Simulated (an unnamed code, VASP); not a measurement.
Two plane-wave programs on Sr3RuO

```
Sr Ru O
1.0
     3.72688    0.00000    0.00000
     0.00000    3.72688    0.00000
     0.00000    0.00000   18.36882
Sr Ru O
6 2 2
Direct
  0.00000 0.50000 0.78064
  0.50000 0.00000 0.93171
  0.50000 0.00000 0.21936
  0.00000 0.50000 0.06829
  0.50000 0.00000 0.40316
  0.00000 0.50000 0.59684
  0.00000 0.50000 0.30654
  0.50000 0.00000 0.69346
  0.00000 0.50000 0.93312
  0.50000 0.00000 0.06688
```

Alike in both runs: functional PBE; k mesh 5 × 5 × 1; occupations gaussian, width 0.2 eV; collinear spin.

The unnamed code relaxed the structure, and its values are those at the end. VASP's run is a single point on that final structure, the one shown.

|  | VASP | unnamed code |
| --- | --- | --- |
| version | VASP 6.6.1 | unnamed code |
| potentials or method | VASP PAW PBE potentials, release 64 (Sr_sv, Ru_pv, O) | scalar-relativistic, plane waves, PAW |
| plane-wave cutoff (eV) | 520 | 420 |
| valence electrons in the cell | 100 | 104 |

```csv
,VASP,unnamed code,unnamed code less VASP
gap on the k mesh at the Fermi level (eV),none,none,-
pressure (GPa),0.4,0.1,-0.25
rms of the force components (eV/Å),0.023,0.017,-0.0063
net moment per atom (μB),0.00,0.00,0.000
```

A gap of «none» marks a metal or a gap that the smearing closes. With one functional, cell and mesh, what is left measures potentials, basis and numerics. VASP's potentials hold 100 valence electrons a cell and the unnamed code's 104, so a difference there can come from the potentials and not from the codes. The unnamed code's warnings: seeded moment not kept.

Cost of the runs:

|  | unnamed code | VASP |
| --- | --- | --- |
| wall time | 175 s | not given |
| run on | 1 thread | 1 core |
| processor | AMD EPYC 7R43 (Zen 3) | Intel Xeon 6975P-C (Granite Rapids) |
| launch command | `dft run input.yaml --threads 1 --pin off --max-ram 2560MiB --backend cpu --events-out ev --progress --plain --runs-dir out` | `mpirun -np 1 vasp_std > vasp.out` |

Each time is that of a single run on a shared host, so it is rough. The unnamed code's time covers its whole relaxation, of 9 steps. The unnamed code was a development build. These times show the scale of the cost.
